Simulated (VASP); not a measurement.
# SiGe in VASP: a series of runs

Runs on SiGe. Level: PBE+D3(BJ). Tasks: single point.

Everything below comes from runs of VASP 6.6.1. Logs are shortened: lines on timing, memory, paths and dates and some standing lists are left out, and cuts for length are marked.

## Step 1: The cell of the first run

The cell holds a slab with vacuum, 4 atoms: a = 3.921 Å, b = 3.921 Å, c = 18.676 Å, α = 90.00°, β = 90.00°, γ = 120.00°.

## Step 2: Single point, PBE+D3(BJ)

Input file INCAR:

```
PREC = Accurate
ENCUT = 410
EDIFF = 1E-6
ISMEAR = 0
SIGMA = 0.1
LREAL = False
LASPH = True
NELM = 120
ALGO = Normal
ISIF = 2
LWAVE = False
LCHARG = False
LDIPOL = True
IDIPOL = 3
DIPOL = 0.5 0.5 0.380
GGA = PE
IVDW = 12
NBANDS = 26
GGA_COMPAT = False
NELMDL = -8
```

Input file KPOINTS:

```
regular mesh
0
Gamma
  9 9 1
```

Input file POSCAR:

```
SiGe
1.0
    3.9206516688      0.0000000000      0.0000000000
   -1.9603258344      3.3953839446      0.0000000000
    0.0000000000      0.0000000000     18.6760188852
Si Ge
2 2
Direct
    0.3333333333      0.6666666667      0.2724354411
    0.0000000000      1.0000000000      0.5191694732
    0.6666666667      0.3333333333      0.2409507094
    0.3333333333      0.6666666667      0.4876847415
```

Potentials or basis: VASP PAW PBE potentials, release 64 (Si, Ge_d).

The run is started by

```
$ cat potpaw_PBE.64/Si/POTCAR potpaw_PBE.64/Ge_d/POTCAR > POTCAR
$ mpirun -np 1 vasp_std > vasp.out
```

OUTCAR:

```text
PREC = Accurate
   ENCUT = 410
   EDIFF = 1E-6
   ISMEAR = 0
   LREAL = False
   LASPH = True
   NELM = 120
   ISIF = 2
   GGA = PE
   IVDW = 12
   NELMDL = -8
 IVDW          = 12

 ion  position               nearest neighbor table
   1  0.333  0.667  0.272-   3 2.34   3 2.34   3 2.34
   2  0.000  0.000  0.519-   4 2.34   4 2.34   4 2.34
   3  0.667  0.333  0.241-   1 2.34   1 2.34   1 2.34
   4  0.333  0.667  0.488-   2 2.34   2 2.34   2 2.34

  LATTYP: Found a hexagonal cell.
 ALAT       =     3.9206516688
 C/A-ratio  =     4.7634986382

  Lattice vectors:

 A1 = (   3.9206516688,   0.0000000000,   0.0000000000)
 A2 = (  -1.9603258344,   3.3953839446,   0.0000000000)
 A3 = (   0.0000000000,   0.0000000000,  18.6760188852)

Analysis of symmetry for initial positions (statically):
=====================================================================
 Subroutine PRICEL returns:
 Original cell was already a primitive cell.

 Routine SETGRP: Setting up the symmetry group for a
 hexagonal supercell.

 Subroutine GETGRP returns: Found  6 space group operations
 (whereof  6 operations were pure point group operations)
 out of a pool of 24 trial point group operations.

The static configuration has the point symmetry C_3v.

Analysis of symmetry for dynamics (positions and initial velocities):
=====================================================================
 Subroutine PRICEL returns:
 Original cell was already a primitive cell.

 Routine SETGRP: Setting up the symmetry group for a
 hexagonal supercell.

 Subroutine GETGRP returns: Found  6 space group operations
 (whereof  6 operations were pure point group operations)
 out of a pool of 24 trial point group operations.

The dynamic configuration has the point symmetry C_3v.

 Subroutine INISYM returns: Found  6 space group operations
 (whereof  6 operations are pure point group operations),
 and found     1 'primitive' translations

----------------------------------------------------------------------------------------

                                     Primitive cell

  volume of cell :     248.6174

  direct lattice vectors                    reciprocal lattice vectors
     3.920651669  0.000000000  0.000000000     0.255059639  0.147258751  0.000000000
    -1.960325834  3.395383945  0.000000000     0.000000000  0.294517503  0.000000000
     0.000000000  0.000000000 18.676018885     0.000000000  0.000000000  0.053544602

  length of vectors
     3.920651669  3.920651669 18.676018885     0.294517503  0.294517503  0.053544602

  position of ions in fractional coordinates (direct lattice)
     0.333333333  0.666666667  0.272435441
     0.000000000  0.000000000  0.519169473
     0.666666667  0.333333333  0.240950709
     0.333333333  0.666666667  0.487684741

  ion indices of the primitive-cell ions
   primitive index   ion index
                 1           1
                 2           2
                 3           3
                 4           4

----------------------------------------------------------------------------------------

 KPOINTS: regular mesh

Automatic generation of k-mesh.
 Grid dimensions read from file:
 generate k-points for:    9    9    1

 Generating k-lattice:

  Cartesian coordinates                     Fractional coordinates (reciprocal lattice)
     0.028339960  0.016362083  0.000000000     0.111111111  0.000000000  0.000000000
     0.000000000  0.032724167  0.000000000     0.000000000  0.111111111  0.000000000
     0.000000000  0.000000000  0.053544602     0.000000000  0.000000000  1.000000000

  Length of vectors
     0.032724167  0.032724167  0.053544602

  Shift w.r.t. Gamma in fractional coordinates (k-lattice)
     0.000000000  0.000000000  0.000000000

 Subroutine IBZKPT returns following result:
 ===========================================

 Found     12 irreducible k-points:

 Following reciprocal coordinates:
            Coordinates               Weight
  0.000000  0.000000  0.000000      1.000000
  0.111111  0.000000  0.000000      6.000000
  0.222222 -0.000000  0.000000      6.000000
  0.333333  0.000000  0.000000      6.000000
  0.444444 -0.000000  0.000000      6.000000
  0.111111  0.111111  0.000000      6.000000
  0.222222  0.111111  0.000000     12.000000
  0.333333  0.111111  0.000000     12.000000
  0.444444  0.111111  0.000000      6.000000
  0.222222  0.222222  0.000000      6.000000
  0.333333  0.222222  0.000000     12.000000
  0.333333  0.333333  0.000000      2.000000
   k-points           NKPTS =     12   k-points in BZ     NKDIM =     12   number of bands    NBANDS=     26
   number of dos      NEDOS =    301   number of ions     NIONS =      4
   total plane-waves  NPLWV =  98784
   dimension x,y,z NGX =    28 NGY =   28 NGZ =  126
   dimension x,y,z NGXF=    56 NGYF=   56 NGZF=  252
   ions per type =               2   2
   NGX,Y,Z   is equivalent  to a cutoff of  11.87, 11.87, 11.22 a.u.
   NGXF,Y,Z  is equivalent  to a cutoff of  23.75, 23.75, 22.43 a.u.
 SYSTEM =  unknown system
   PREC   = accura    normal or accurate (medium, high low for compatibility)
   ISTART =      0    job   : 0-new  1-cont  2-samecut
   ICHARG =      2    charge: 1-file 2-atom 10-const
   ISPIN  =      1    spin polarized calculation?
   LNONCOLLINEAR =      F non collinear calculations
   LSORBIT =      F    spin-orbit coupling
   LASPH  =      T    aspherical Exc in radial PAW
   ENCUT  =  410.0 eV  30.13 Ry    5.49 a.u.   6.47  6.47 30.83*2*pi/ulx,y,z
   NELM   =    120;   NELMIN=  2; NELMDL= -8     # of ELM steps
   EDIFF  = 0.1E-05   stopping-criterion for ELM
   LREAL  =      F    real-space projection
   EDIFFG = 0.1E-04   stopping-criterion for IOM
   NSW    =      0    number of steps for IOM
   IBRION =     -1    ionic relax: 0-MD 1-quasi-New 2-CG
   NFREE  =      0    steps in history (QN), initial steepest desc. (CG)
   ISIF   =      2    stress and relaxation
   ISYM   =      2    0-nonsym 1-usesym 2-fastsym
   POTIM  = 0.5000    time-step for ionic-motion
   TEBEG  =    0.0;   TEEND  =   0.0 temperature during run
   PSTRESS=    0.0 pullay stress
   NELECT =      36.0000    total number of electrons
   NUPDOWN=      -1.0000    fix difference up-down
   EMIN   =  10.00;   EMAX   =-10.00  energy-range for DOS
   EFERMI =   0.00;   METHOD = LEGACY
   ISMEAR =     0;   SIGMA  =   0.10  broadening in eV -4-tet -1-fermi 0-gaus
   EFERMI_NEDOS =   21; number of points for ismear=-14 and -15
   IALGO  =     38    algorithm
   IMIX   =      4    mixing-type and parameters
     AMIX     =   0.40;   BMIX     =  1.00
     AMIX_MAG =   1.60;   BMIX_MAG =  1.00
  volume/ion in A,a.u.               =      62.15       419.44
  Fermi-wavevector in a.u.,A,eV,Ry     =   0.859670  1.624541 10.055151  0.739033
  Thomas-Fermi vector in A             =   1.977060
   LORBIT       =      0    0 simple, 1 ext, 2 COOP (PROOUT), +10 PAW based schemes
   GGA     = PE    functional components
   LHFCALC =     F    Hartree Fock is set to
   AEXX    =    0.0000 exact exchange contribution
   IVDW    =    12    specifies the selected vdW correction
   LEPSILON=     F    determine dielectric tensor
   LRPA    =     F    only Hartree local field effects (RPA)
 non-spin polarized calculation
 Gauss-broadening in eV      SIGMA  =   0.10
  energy-cutoff  :      410.00
  volume of cell :      248.62
 maximum number of plane-waves:      4741
 NGX is ok and might be reduce to    28
   NGX = 13   NGY = 13   NGZ = 61

 dipolmoment           0.000000      0.000000     -0.009720 electrons x Angstroem

 number of electron      35.9999995 magnetization

 dipolmoment           0.000000      0.000000      0.008128 electrons x Angstroem

 Free energy of the ion-electron system (eV)
  ---------------------------------------------------
  ext. energy  EPLUGINS =         0.00000000
  ---------------------------------------------------
  free energy    TOTEN  =       -17.60805607 eV

  energy without entropy =      -17.60530026  energy(sigma->0) =      -17.60667816

 E-fermi :  -1.1656     XC(G=0):  -4.3465

 val. band max:       -1.1761016392   @ k =   0.3333   0.3333   0.0000
 cond. band min:      -1.1551810708   @ k =   0.3333   0.3333   0.0000
 fundamental gap:      0.0209205684
 Fermi energy:        -1.1656413552

 k-point     1 :       0.0000    0.0000    0.0000
  band No.  band energies     occupation
      1     -25.5709      2.00000
      2     -25.5508      2.00000
      3     -25.5381      2.00000
      4     -25.5381      2.00000
      5     -25.5200      2.00000
      6     -25.5199      2.00000
[... 18 lines left out ...]
     25       2.3778      0.00000
     26       2.3778      0.00000

 k-point     2 :       0.1111    0.0000    0.0000
  band No.  band energies     occupation
      1     -25.5701      2.00000
      2     -25.5500      2.00000
      3     -25.5385      2.00000
      4     -25.5381      2.00000
      5     -25.5204      2.00000
      6     -25.5199      2.00000
[... 18 lines left out ...]
     25       2.8664      0.00000
     26       2.9089      0.00000

 k-point     3 :       0.2222   -0.0000    0.0000
  band No.  band energies     occupation
      1     -25.5682      2.00000
      2     -25.5482      2.00000
      3     -25.5397      2.00000
      4     -25.5381      2.00000
      5     -25.5216      2.00000
      6     -25.5199      2.00000
[... 224 lines left out ...]
 k-point    11 :       0.3333    0.2222    0.0000
  band No.  band energies     occupation
      1     -25.5638      2.00000
      2     -25.5437      2.00000
      3     -25.5416      2.00000
      4     -25.5390      2.00000
      5     -25.5235      2.00000
      6     -25.5208      2.00000
[... 18 lines left out ...]
     25       4.6479      0.00000
     26       5.3851      0.00000

 k-point    12 :       0.3333    0.3333    0.0000
  band No.  band energies     occupation
      1     -25.5633      2.00000
      2     -25.5433      2.00000
      3     -25.5415      2.00000
      4     -25.5394      2.00000
      5     -25.5234      2.00000
      6     -25.5212      2.00000
[... 18 lines left out ...]
     25       5.2932      0.00000
     26       5.3453      0.00000

------------------------ aborting loop because EDIFF is reached ----------------------------------------

 vacuum level on the upper side and lower side of the slab       (xc-potential included)        -0.063        -0.133

 Edisp (eV)   -0.86957

 E8    (eV) :    -0.3830

  FORCE on cell =-STRESS in cart. coord.  units (eV):
  Direction    XX          YY          ZZ          XY          YZ          ZX
  --------------------------------------------------------------------------------------
  -------------------------------------------------------------------------------------
  Total      -0.21330    -0.21330    -1.20159     0.00000    -0.00000     0.00000
  in kB      -1.37455    -1.37455    -7.74346     0.00000    -0.00000     0.00000
  external pressure =       -3.50 kB  Pullay stress =        0.00 kB

 VOLUME and BASIS-vectors are now :
 -----------------------------------------------------------------------------
  energy-cutoff  :      410.00
  volume of cell :      248.62
      direct lattice vectors                 reciprocal lattice vectors
     3.920651669  0.000000000  0.000000000     0.255059639  0.147258751  0.000000000
    -1.960325834  3.395383945  0.000000000     0.000000000  0.294517503  0.000000000
     0.000000000  0.000000000 18.676018885     0.000000000  0.000000000  0.053544602

 POSITION                                       TOTAL-FORCE (eV/Angst)
 -----------------------------------------------------------------------------------
     -0.00000      2.26359      5.08801         0.000000     -0.000000      0.222215
      0.00000      0.00000      9.69602        -0.000000      0.000000     -0.038598
      1.96033      1.13179      4.50000         0.000000      0.000000      0.034294
     -0.00000      2.26359      9.10801        -0.000000      0.000000     -0.217910
 -----------------------------------------------------------------------------------
    total drift:                               -0.000002      0.000000      0.002790

  FREE ENERGIE OF THE ION-ELECTRON SYSTEM (eV)
  ---------------------------------------------------
  free  energy   TOTEN  =       -18.4776267545 eV

  energy  without entropy=      -18.4748709519  energy(sigma->0) =      -18.47624885

 vacuum level on the upper side and lower side of the slab         3.353         3.313
```

It took 84 s on 1 thread of Intel Xeon 8481C, shared host; peak memory 0.32 GiB.

What came out:

* Free energy: -18.4776 eV
* Largest force: 0.222 eV/Å
* Band gap on the k mesh: 0.02 eV
* Dispersion energy per atom: -0.217 eV

Forces on the atoms (eV/Å):
```
Si   0.000  0.000  0.222
Si   0.000  0.000 -0.039
Ge   0.000  0.000  0.034
Ge   0.000  0.000 -0.218
```

Caveat: semilocal functionals underestimate gaps, and a narrow one can read as zero.

## Step 3: Single point, PBE+D3(BJ)

Input file INCAR:

```
SYSTEM = SiGe
ALGO     = Normal         ! electronic algorithm
DIPOL    = 0.5 0.5 0.366
EDIFF    = 1E-6           ! SCF threshold, eV
ENCUT    = 410            ! plane-wave cutoff, eV
GGA      = PE             ! functional
GGA_COMPAT= .FALSE.      
IDIPOL   = 3            
ISIF     = 2              ! what is computed and relaxed
ISMEAR   = 0              ! smearing method
IVDW     = 12             ! dispersion correction
LASPH    = .TRUE.         ! aspherical terms in the spheres
LCHARG   = .FALSE.        ! write CHGCAR
LDIPOL   = .TRUE.       
LREAL    = .FALSE.        ! projectors in reciprocal space
LWAVE    = .FALSE.        ! write WAVECAR
NBANDS   = 26             ! bands
NELM     = 120            ! most SCF steps
NELMDL   = -8           
PREC     = Accurate       ! precision mode
SIGMA    = 0.1            ! smearing width, eV
```

Input file KPOINTS:

```
k-points
0
G
  9 9 1
  0 0 0
```

Input file POSCAR:

```
SiGe
1.0
    3.9206516688      0.0000000000      0.0000000000
   -1.9603258344      3.3953839446      0.0000000000
    0.0000000000      0.0000000000     18.6760188852
Si Ge
2 2
Direct
    0.3333333333      0.6666666667      0.2724354411
    0.0000000000      1.0000000000      0.4913262801
    0.6666666667      0.3333333333      0.2409507094
    0.3333333333      0.6666666667      0.4598415484
```

Potentials or basis: VASP PAW PBE potentials, release 64 (Si, Ge_d).

The run is started by

```
$ cat potpaw_PBE.64/Si/POTCAR potpaw_PBE.64/Ge_d/POTCAR > POTCAR
$ mpirun -np 1 vasp_std > vasp.out
```

Wall time 1.9 min (1 thread of Intel Xeon (Emerald Rapids), shared host); peak memory 0.32 GiB.

It converged, with:

- Free energy: -18.6518 eV
- Largest force: 0.442 eV/Å
- Band gap on the k mesh: 0.02 eV
- Dispersion energy per atom: -0.236 eV

Forces on the atoms (eV/Å):
```
Si   0.000  0.000  0.442
Si   0.000  0.000  0.009
Ge   0.000  0.000 -0.023
Ge   0.000  0.000 -0.427
```

Levels at points of the mesh, in eV from the valence-band top:
```
           k point  band 15  band 16  band 17  band 18  band 19  band 20  band 21  band 22
(0.00, 0.00, 0.00)    -0.82    -0.82    -0.73    -0.73     1.23     1.36     2.10     3.52
```

Caveat: semilocal functionals underestimate gaps, and a narrow one can read as zero.
